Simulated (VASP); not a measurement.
Set up this calculation in VASP 6.6.1, as the native input.

| Item | Value |
| --- | --- |
| Task | single point |
| Functional | PBE |
| Dispersion | D3(BJ) |
| Potentials or basis | VASP PAW PBE potentials, release 64 (Te, Mo_sv) |
| Cutoff | 520 eV |
| k mesh | 9 × 9 × 1 |
| Occupations | gaussian, width 0.05 eV |
| Spin | no spin polarisation |
| Dipole correction | yes |
| Further INCAR settings | ALGO = Normal; EDIFF = 1e-06; NBANDS = 35 |

The structure of Te2Mo lies in POSCAR:

```
Te2Mo
1.0
    3.5038818256      0.0000000000      0.0000000000
   -1.7519409128      3.0344506729      0.0000000000
    0.0000000000      0.0000000000     24.7677191314
Te Mo
4 2
Direct
    0.3333333333      0.6666666667      0.1816881069
    0.3333333333      0.6666666667      0.3284056769
    0.8333333333      0.6666666667      0.4547798490
    0.8333333333      0.6666666667      0.6014974190
    0.6666666667      0.3333333333      0.2550468919
    0.5000000000      1.0000000000      0.5281386340
```

This cell differs from its parent crystal: layers slid over each other.

The input as run:

INCAR

```
SYSTEM = Te2Mo
PREC = Accurate
ENCUT = 520
EDIFF = 1E-6
ISMEAR = 0
SIGMA = 0.05
LREAL = .FALSE.
LASPH = .TRUE.
NELM = 100
ALGO = Normal
ISIF = 2
LWAVE = .FALSE.
LCHARG = .FALSE.
LDIPOL = .TRUE.
IDIPOL = 3
DIPOL = 0.5 0.5 0.392
GGA = PE
IVDW = 12
NBANDS = 35
```

KPOINTS

```
regular mesh
0
G
  9 9 1
  0 0 0
```

Potentials or basis: VASP PAW PBE potentials, release 64 (Te, Mo_sv).

Command:

```bash
$ cat potpaw_PBE.64/Te/POTCAR potpaw_PBE.64/Mo_sv/POTCAR > POTCAR
$ mpirun -np 1 vasp_std > vasp.out
```

Results of the run:

| Property | Result |
| --- | --- |
| Largest force | 0.217 eV/Å |
| Band gap on the k mesh | 0.76 eV (least direct gap 1.12 eV) |
| Dispersion energy per atom | -0.478 eV |

Caveat: the cell differs from its parent crystal (layers slid over each other); spin-orbit coupling is left out, which moves the levels of the heavy elements.

Run time: 8.7 min on 1 thread of Intel(R) Xeon(R) Platinum 8259CL CPU @ 2.50GHz (Skylake/Cascade Lake) (shared host), peak memory 0.48 GiB.
